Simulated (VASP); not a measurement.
# SnS2 in VASP: settings compared, part 2 of 2

VASP 6.6.1.

### Step 3. Single point, PBEsol (atoms taken out)

File INCAR:

```
SYSTEM = SnS2
ALGO = Normal ; DIPOL = 0.5 0.5 0.500
EDIFF = 1E-6 ; ENCUT = 400
GGA = PS ; GGA_COMPAT = .FALSE.
IDIPOL = 3 ; ISIF = 2
ISMEAR = 0 ; KPAR = 4
LASPH = .TRUE. ; LCHARG = .FALSE.
LDIPOL = .TRUE. ; LREAL = .FALSE.
LWAVE = .FALSE. ; NBANDS = 136
NELM = 120 ; NELMDL = -8
PREC = Accurate ; SIGMA = 0.05
```

File KPOINTS:

```
k-points
0
G
  5 4 1
  0 0 0
```

File POSCAR:

```
SnS2
1.0
    6.0589188786      0.0000000000      0.0000000000
    0.0000000000      6.3242618826      0.0000000000
    0.0000000000      0.0000000000     29.6052572013
Sn S
9 18
Direct
    0.0000000000      0.5000000000      0.2533333843
    0.0000000000      0.0000000000      0.3150000382
    0.0000000000      0.5000000000      0.3766666922
    0.0000000000      0.0000000000      0.4383333461
    0.0000000000      0.5000000000      0.5000000000
    0.0000000000      0.0000000000      0.5616666539
    0.0000000000      0.5000000000      0.6233333078
    0.0000000000      0.0000000000      0.6849999618
    0.0000000000      0.5000000000      0.7466666157
    0.7567569599      0.8333333333      0.2533333843
    0.2432430401      0.1666666667      0.2533333843
    0.7567569599      0.3333333333      0.3150000382
    0.2432430401      0.6666666667      0.3150000382
    0.7567569599      0.8333333333      0.3766666922
    0.2432430401      0.1666666667      0.3766666922
    0.7567569599      0.3333333333      0.4383333461
    0.2432430401      0.6666666667      0.4383333461
    0.7567569599      0.8333333333      0.5000000000
    0.2432430401      0.1666666667      0.5000000000
    0.7567569599      0.3333333333      0.5616666539
    0.2432430401      0.6666666667      0.5616666539
    0.7567569599      0.8333333333      0.6233333078
    0.2432430401      0.1666666667      0.6233333078
    0.7567569599      0.3333333333      0.6849999618
    0.2432430401      0.6666666667      0.6849999618
    0.7567569599      0.8333333333      0.7466666157
    0.2432430401      0.1666666667      0.7466666157
```

Potentials or basis: VASP PAW PBE potentials, release 64 (Sn_d, S).

Launch:

```console
$ cat potpaw_PBE.64/Sn_d/POTCAR potpaw_PBE.64/S/POTCAR > POTCAR
$ mpirun -np 4 vasp_std > vasp.out
```

OUTCAR:

```text
SYSTEM = SnS2
   EDIFF = 1E-6
   ENCUT = 400
   GGA = PS
   ISIF = 2
   ISMEAR = 0
   LASPH = .TRUE.
   LREAL = .FALSE.
   NELM = 120
   NELMDL = -8
   PREC = Accurate

 ion  position               nearest neighbor table
   1  0.000  0.500  0.253-  12 2.57  13 2.57  10 2.57  11 2.57   2 3.65   2 3.65   3 3.65
   2  0.000  0.000  0.315-  10 2.57  11 2.57  12 2.57  13 2.57  14 2.57  15 2.57   1 3.65   1 3.65
                             3 3.65   3 3.65   4 3.65
   3  0.000  0.500  0.377-  16 2.57  17 2.57  14 2.57  15 2.57  12 2.57  13 2.57   5 3.65   4 3.65
                             4 3.65   2 3.65   2 3.65   1 3.65
   4  0.000  0.000  0.438-  18 2.57  19 2.57  14 2.57  15 2.57  16 2.57  17 2.57   6 3.65   5 3.65
                             5 3.65   3 3.65   3 3.65   2 3.65
   5  0.000  0.500  0.500-  16 2.57  17 2.57  20 2.57  21 2.57  18 2.57  19 2.57   3 3.65   7 3.65
                             6 3.65   4 3.65   4 3.65   6 3.65
   6  0.000  0.000  0.562-  18 2.57  19 2.57  22 2.57  23 2.57  20 2.57  21 2.57   4 3.65   5 3.65
                             5 3.65   7 3.65   7 3.65   8 3.65
   7  0.000  0.500  0.623-  20 2.57  21 2.57  22 2.57  23 2.57  24 2.57  25 2.57   5 3.65   6 3.65
                             6 3.65   8 3.65   8 3.65   9 3.65
   8  0.000  0.000  0.685-  26 2.57  27 2.57  24 2.57  25 2.57  22 2.57  23 2.57   9 3.65   9 3.65
                             7 3.65   7 3.65   6 3.65
   9  0.000  0.500  0.747-  24 2.57  25 2.57  26 2.57  27 2.57   8 3.65   8 3.65   7 3.65
  10  0.757  0.833  0.253-   2 2.57   1 2.57
  11  0.243  0.167  0.253-   2 2.57   1 2.57
  12  0.757  0.333  0.315-   1 2.57   2 2.57   3 2.57
  13  0.243  0.667  0.315-   1 2.57   2 2.57   3 2.57
  14  0.757  0.833  0.377-   4 2.57   3 2.57   2 2.57
  15  0.243  0.167  0.377-   4 2.57   3 2.57   2 2.57
  16  0.757  0.333  0.438-   5 2.57   3 2.57   4 2.57
  17  0.243  0.667  0.438-   5 2.57   3 2.57   4 2.57
  18  0.757  0.833  0.500-   4 2.57   6 2.57   5 2.57
  19  0.243  0.167  0.500-   4 2.57   6 2.57   5 2.57
  20  0.757  0.333  0.562-   5 2.57   7 2.57   6 2.57
  21  0.243  0.667  0.562-   5 2.57   7 2.57   6 2.57
  22  0.757  0.833  0.623-   6 2.57   7 2.57   8 2.57
  23  0.243  0.167  0.623-   6 2.57   7 2.57   8 2.57
  24  0.757  0.333  0.685-   9 2.57   8 2.57   7 2.57
[... 212 lines left out ...]
 maximum number of plane-waves:     20655
 NGX is ok and might be reduce to    40

 number of electron     234.0000070 magnetization

 dipolmoment           0.000000      0.000000     -0.000000 electrons x Angstroem

 Free energy of the ion-electron system (eV)
  ---------------------------------------------------
  ext. energy  EPLUGINS =         0.00000000
  ---------------------------------------------------
  free energy    TOTEN  =      -124.26850058 eV

  energy without entropy =     -124.26831101  energy(sigma->0) =     -124.26840580

 E-fermi :   0.1702     XC(G=0):  -5.8252

 val. band max:        0.0777926598   @ k =   0.0000   0.0000   0.0000
 cond. band min:       0.2537216970   @ k =   0.0000   0.0000   0.0000
 fundamental gap:      0.1759290372
 Fermi energy:         0.1702009034

 k-point     1 :       0.0000    0.0000    0.0000
  band No.  band energies     occupation
      1     -21.3421      2.00000
      2     -21.3421      2.00000
      3     -21.2991      2.00000
      4     -21.2990      2.00000
      5     -21.2502      2.00000
      6     -21.2501      2.00000
[... 1441 lines left out ...]
    128       3.7958      0.00000
    129       3.8797      0.00000
 [bands above 129 left out]

------------------------ aborting loop because EDIFF is reached ----------------------------------------

 vacuum level on the upper side and lower side of the slab       (xc-potential included)        -0.094        -0.094

  FORCE on cell =-STRESS in cart. coord.  units (eV):
  Direction    XX          YY          ZZ          XY          YZ          ZX
  --------------------------------------------------------------------------------------
  -------------------------------------------------------------------------------------
  Total       -3.8938132    -10.9670669     -3.9282854      6.3316776      0.0000000      0.0000000
  in kB       -5.4993564    -15.4891382     -5.5480427      8.9424300      0.0000000      0.0000000
  external PRESSURE =      -8.8455124 kB  Pullay stress =       0.0000000 kB

 VOLUME and BASIS-vectors are now :
 -----------------------------------------------------------------------------
  energy-cutoff  :      400.00
  volume of cell :     1134.42
      direct lattice vectors                 reciprocal lattice vectors
     6.058918879  0.000000000  0.000000000     0.165045946  0.000000000  0.000000000
     0.000000000  6.324261883  0.000000000     0.000000000  0.158121219  0.000000000
     0.000000000  0.000000000 29.605257201     0.000000000  0.000000000  0.033777785

 POSITION                                       TOTAL-FORCE (eV/Angst)
 -----------------------------------------------------------------------------------
      0.00000      3.16213      7.50000         0.000000      0.000000      1.779629
      0.00000      0.00000      9.32566         0.000000      0.000000     -0.544995
      0.00000      3.16213     11.15131         0.000000      0.000000      0.120861
      0.00000      0.00000     12.97697         0.000000      0.000000     -0.028862
      0.00000      3.16213     14.80263         0.000000      0.000000      0.000000
      0.00000      0.00000     16.62829         0.000000      0.000000      0.028862
[... 19 lines left out ...]
      4.58513      5.27022     22.10526         0.579526     -0.900453      0.333088
      1.47379      1.05404     22.10526        -0.579526      0.900453      0.333088
 -----------------------------------------------------------------------------------
    total drift:                               -0.000000      0.000000      0.000000

  FREE ENERGIE OF THE ION-ELECTRON SYSTEM (eV)
  ---------------------------------------------------
  free  energy   TOTEN  =      -124.2685005837 eV

  energy  without entropy=     -124.2683110116  energy(sigma->0) =     -124.26840580

 vacuum level on the upper side and lower side of the slab         5.507         5.507
```

OSZICAR:

```text
N       E                     dE             d eps       ncg     rms          rms(c)
DAV:   1     0.230601449867E+04    0.23060E+04   -0.89890E+04  3296   0.146E+03
DAV:   2     0.261956480605E+03   -0.20441E+04   -0.19915E+04  3376   0.383E+02
DAV:   3    -0.100895358566E+03   -0.36285E+03   -0.35558E+03  3424   0.188E+02
[... 22 lines left out ...]
DAV:  26    -0.124268482367E+03   -0.21832E-04   -0.54529E-07  2248   0.171E-03    0.774E-04
DAV:  27    -0.124268495363E+03   -0.12996E-04   -0.38419E-07  2152   0.108E-03    0.423E-04
DAV:  28    -0.124268498653E+03   -0.32906E-05   -0.10598E-07  1960   0.769E-04    0.354E-04
DAV:  29    -0.124268500401E+03   -0.17480E-05   -0.91269E-08  1984   0.701E-04    0.997E-05
DAV:  30    -0.124268500584E+03   -0.18225E-06   -0.28031E-08  1760   0.523E-04
   1 F= -.12426850E+03 E0= -.12426841E+03  d E =-.189572E-03
```

Run time: 25 min. Hardware: 4 MPI ranks of Oxide Virtual Turin-like, shared host; peak memory 1.1 GiB.

What came out:

* Free energy: -124.2685 eV
* Largest force: 1.780 eV/Å
* Band gap on the k mesh: 0.18 eV

Forces on the atoms (eV/Å):
```
Sn   0.000  0.000  1.780
Sn   0.000  0.000 -0.545
Sn   0.000  0.000  0.121
Sn   0.000  0.000 -0.029
Sn   0.000  0.000  0.000
Sn   0.000  0.000  0.029
Sn   0.000  0.000 -0.121
Sn   0.000  0.000  0.545
Sn   0.000  0.000 -1.780
S    0.580 -0.900 -0.333
S   -0.580  0.900 -0.333
S   -0.059 -0.073 -0.381
S    0.059  0.073 -0.381
S    0.029 -0.008  0.081
S   -0.029  0.008  0.081
S   -0.035  0.013 -0.033
S    0.035 -0.013 -0.033
S    0.006  0.001  0.000
S   -0.006 -0.001  0.000
S   -0.035  0.013  0.033
S    0.035 -0.013  0.033
S    0.029 -0.008 -0.081
S   -0.029  0.008 -0.081
S   -0.059 -0.073  0.381
S    0.059  0.073  0.381
S    0.580 -0.900  0.333
S   -0.580  0.900  0.333
```

Caveat: the cell differs from its parent crystal (atoms taken out); semilocal functionals underestimate gaps, and a narrow one can read as zero; the PAW data sets were made with another functional, which shifts forces and pressure a little; spin-orbit coupling is left out, which moves the levels of the heavy elements.

### Step 4. Single point, r2SCAN

File POSCAR:

```
SnS2
1.0
    6.0589188786      0.0000000000      0.0000000000
    0.0000000000      6.3242618826      0.0000000000
    0.0000000000      0.0000000000     25.9539429010
Sn S
7 14
Direct
    0.0000000000      0.5000000000      0.2889734338
    0.0000000000      0.0000000000      0.3593156225
    0.0000000000      0.5000000000      0.4296578113
    0.0000000000      0.0000000000      0.5000000000
    0.0000000000      0.5000000000      0.5703421887
    0.0000000000      0.0000000000      0.6406843775
    0.0000000000      0.5000000000      0.7110265662
    0.7567569599      0.8333333333      0.2889734338
    0.2432430401      0.1666666667      0.2889734338
    0.7567569599      0.3333333333      0.3593156225
    0.2432430401      0.6666666667      0.3593156225
    0.7567569599      0.8333333333      0.4296578113
    0.2432430401      0.1666666667      0.4296578113
    0.7567569599      0.3333333333      0.5000000000
    0.2432430401      0.6666666667      0.5000000000
    0.7567569599      0.8333333333      0.5703421887
    0.2432430401      0.1666666667      0.5703421887
    0.7567569599      0.3333333333      0.6406843775
    0.2432430401      0.6666666667      0.6406843775
    0.7567569599      0.8333333333      0.7110265662
    0.2432430401      0.1666666667      0.7110265662
```

File INCAR.step1:

```
SYSTEM = SnS2
  PREC = Accurate
  ENCUT = 440
  ISMEAR = 0
  SIGMA = 0.05
  LREAL = .FALSE.
  LASPH = .TRUE.
  NELM = 120
  LDIPOL = .TRUE.
  IDIPOL = 3
  DIPOL = 0.5 0.5 0.500
  NBANDS = 107
  GGA = PE
  ALGO = Normal
  EDIFF = 1E-5
  LWAVE = .TRUE.
  LCHARG = .FALSE.
  GGA_COMPAT = .FALSE.
  NELMDL = -8
  KPAR = 4
```

File INCAR.step2:

```
SYSTEM = SnS2
  PREC = Accurate
  ENCUT = 440
  EDIFF = 1E-6
  ISMEAR = 0
  SIGMA = 0.05
  LREAL = .FALSE.
  LASPH = .TRUE.
  NELM = 120
  ALGO = Normal
  ISIF = 2
  LWAVE = .FALSE.
  LCHARG = .FALSE.
  LDIPOL = .TRUE.
  IDIPOL = 3
  DIPOL = 0.5 0.5 0.500
  METAGGA = R2SCAN
  LMIXTAU = .TRUE.
  NBANDS = 107
  ISTART = 1
  GGA_COMPAT = .FALSE.
  KPAR = 4
```

File KPOINTS:

```
Automatic mesh
0
G
  5 4 1
  0 0 0
```

Launch:

```console
$ cat potpaw_PBE.64/Sn_d/POTCAR potpaw_PBE.64/S/POTCAR > POTCAR
$ cp INCAR.step1 INCAR
$ mpirun -np 4 vasp_std > vasp.out
$ cp INCAR.step2 INCAR
$ mpirun -np 4 vasp_std > vasp.out
```

Wall time 66 min (4 MPI ranks of Oxide Virtual Turin-like, shared host); peak memory 1.3 GiB.

Results (log left out):

- Free energy: -291.3170 eV
- Largest force: 1.838 eV/Å
- Band gap on the k mesh: 0.35 eV

Forces on the atoms (eV/Å):
```
Sn   0.000  0.000  1.838
Sn   0.000  0.000 -0.594
Sn   0.000  0.000  0.108
Sn   0.000  0.000  0.000
Sn   0.000  0.000 -0.108
Sn   0.000  0.000  0.594
Sn   0.000  0.000 -1.838
S    0.627 -1.004 -0.451
S   -0.627  1.004 -0.451
S    0.023 -0.094 -0.389
S   -0.023  0.094 -0.389
S    0.125 -0.010  0.073
S   -0.125  0.010  0.073
S    0.036  0.021  0.000
S   -0.036 -0.021  0.000
S    0.125 -0.010 -0.073
S   -0.125  0.010 -0.073
S    0.023 -0.094  0.389
S   -0.023  0.094  0.389
S    0.627 -1.004  0.451
S   -0.627  1.004  0.451
```

Levels at points of the mesh, in eV from the valence-band top:
```
           k point  band 89  band 90  band 91  band 92  band 93  band 94
(0.00, 0.00, 0.00)    -0.48    -0.03     0.00     0.35     0.52     2.02
(0.00, 0.50, 0.00)    -0.51    -0.17    -0.09     0.90     0.93     1.96
```

Caveat: semilocal functionals underestimate gaps, and a narrow one can read as zero; the PAW data sets were made with another functional, which shifts forces and pressure a little; spin-orbit coupling is left out, which moves the levels of the heavy elements.

### Step 5. Overview

```tsv
level	cell	cutoff (eV)	smearing	gap on the mesh (eV)	largest force (eV/Å)
PBEsol	a = 6.059, b = 6.324, c = 25.954 Å, 21 atoms, atomic positions A	400	gaussian 0.5 eV	0.25	1.31
PBEsol	a = 6.059, b = 6.324, c = 29.605 Å, 27 atoms, atomic positions B	400	gaussian 0.05 eV	0.18	1.78
r2SCAN	a = 6.059, b = 6.324, c = 25.954 Å, 21 atoms, atomic positions A	440	gaussian 0.05 eV	0.35	1.84
```

Alike in all rows: task single point; potentials or basis VASP PAW PBE potentials, release 64 (Sn_d, S); no spin polarisation; k mesh 5 × 4 × 1.

Caveats: semilocal functionals underestimate gaps, and a narrow one can read as zero; the PAW data sets were made with another functional, which shifts forces and pressure a little; spin-orbit coupling is left out, which moves the levels of the heavy elements; so wide a smearing shifts energies and pressures (at least some runs).

Absolute energies hang on the potentials; compare differences alone.

The gap in the log of VASP goes by the Fermi energy; the results here count the filled bands.